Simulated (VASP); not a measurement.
Set up this calculation in VASP 6.6.1, as the native input.

| Property | Result |
| --- | --- |
| Task | single point |
| Functional | PBE |
| Dispersion | D3(BJ) |
| Potentials or basis | VASP PAW PBE potentials, release 64 (C) |
| Cutoff | 520 eV |
| k mesh | 15 × 15 × 1 |
| Occupations | gaussian, width 0.1 eV |
| Spin | no spin polarisation |
| Dipole correction | yes |
| Further INCAR settings | ALGO = Normal; EDIFF = 1e-07; NBANDS = 16 |

The structure of C lies in POSCAR:

```
C
1.0
    2.4657189596      0.0000000000      0.0000000000
   -1.2328594798      2.1353752576      0.0000000000
    0.0000000000      0.0000000000     17.5000000000
C
4
Direct
    0.3333333333      0.6666666667      0.2571428571
    0.6666666667      0.3333333333      0.2571428571
    0.3333333333      1.1666666667      0.4462857143
    0.6666666667      0.8333333333      0.4462857143
```

This cell differs from its parent crystal: layers slid over each other.

These files were run (other wordings do the same):

INCAR

```
SYSTEM = C
ALGO     = Normal         ! electronic algorithm
DIPOL    = 0.5 0.5 0.352
EDIFF    = 1E-7           ! SCF threshold, eV
ENCUT    = 520            ! plane-wave cutoff, eV
GGA      = PE             ! functional
IDIPOL   = 3            
ISIF     = 2              ! what is computed and relaxed
ISMEAR   = 0              ! smearing method
IVDW     = 12             ! dispersion correction
LASPH    = .True.         ! aspherical terms in the spheres
LCHARG   = .False.        ! write CHGCAR
LDIPOL   = .True.       
LREAL    = .False.        ! projectors in reciprocal space
LWAVE    = .False.        ! write WAVECAR
NBANDS   = 16             ! bands
NELM     = 60             ! most SCF steps
PREC     = Accurate       ! precision mode
SIGMA    = 0.1            ! smearing width, eV
```

KPOINTS

```
k-points
0
Gamma
  15 15 1
  0 0 0
```

Potentials or basis: VASP PAW PBE potentials, release 64 (C).

The run is started by

```bash
$ cat potpaw_PBE.64/C/POTCAR > POTCAR
$ mpirun -np 1 vasp_std > vasp.out
```

It gave:

* Largest force: 0.020 eV/Å
* Dispersion energy per atom: -0.121 eV

Caveat: the cell differs from its parent crystal (layers slid over each other).

Run time: 2.8 min on 1 thread of Intel Xeon 8259CL, with other jobs on the host, peak memory 0.24 GiB.
